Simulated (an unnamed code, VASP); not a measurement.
**Y in VASP and in the unnamed code**

File INCAR:

```
PREC     = Accurate       # precision mode
ENCUT    = 520            # plane-wave cutoff, eV
EDIFF    = 1E-7           # SCF threshold, eV
ISMEAR   = 0              # smearing method
SIGMA    = 0.15           # smearing width, eV
LREAL    = False          # projectors in reciprocal space
LASPH    = True           # aspherical terms in the spheres
NELM     = 80             # most SCF steps
ALGO     = Fast           # electronic algorithm
ISIF     = 2              # what is computed and relaxed
LWAVE    = False          # write WAVECAR
LCHARG   = False          # write CHGCAR
GGA      = PS             # functional
NBANDS   = 18             # bands
```

KPOINTS

```
Automatic mesh
0
Gamma
  24 24 12
```

File POSCAR:

```
Y
1.0
    3.6989080317      0.0000000000      0.0000000000
   -1.8494540158      3.2033483218      0.0000000000
    0.0000000000      0.0000000000      5.2837326165
Y
2
Direct
    0.3333333333      0.6666666667      0.2500000000
    0.6666666667      0.3333333333      0.7500000000
```

Input for the unnamed code:

```yaml
crystal:
  lattice:
    - [3.6989080317, 0.0, 0.0]
    - [-1.8494540158, 3.2033483218, 0.0]
    - [0.0, 0.0, 5.2837326165]
  atoms:
    - { symbol: "Y", position: [0.3333333333, 0.6666666667, 0.25] }
    - { symbol: "Y", position: [0.6666666667, 0.3333333333, 0.75] }
basis:
  ecutwfc: 420
kpoints:
  mp_grid: { grid: [24, 24, 12] }
hamiltonian:
  xc: pbesol
scf:
  occupations: { method: gaussian, width: 0.15 }
output:
  forces: true
  stress: true
  eigenvalues: true
```

Alike in both runs: task single point; functional PBEsol; k mesh 24 × 24 × 12; occupations gaussian, width 0.15 eV; no spin polarisation.

|  | VASP | unnamed code |
| --- | --- | --- |
| version | VASP 6.6.1 | unnamed code |
| potentials or method | VASP PAW PBE potentials, release 64 (Y_sv) | scalar-relativistic, plane waves, PAW |
| plane-wave cutoff (eV) | 520 | 420 |
| valence electrons in the cell | 22 | 22 |

|  | VASP | unnamed code | unnamed code less VASP |
| --- | --- | --- | --- |
| gap on the k mesh at the Fermi level (eV) | none | none | - |
| pressure (GPa) | 0.0 | 0.1 | +0.12 |
| traceless stress, the component that is largest in VASP (GPa) | 3.39 | 3.39 | -0.004 |

VASP's potentials were made for PBE, not for PBEsol. A gap of «none» marks a metal or a gap that the smearing closes.

Run times:

- unnamed code: 13 s of wall time on 1 thread of an Arm Neoverse V2, started by `dft run input.yaml --threads 1 --pin off --max-ram 2560MiB --backend cpu --events-out ev --progress --plain --runs-dir out`.

Each time is that of a single run on a shared host, so it is rough. A time includes anything else that the run computed. The unnamed code was a development build. These times show the scale of the cost.
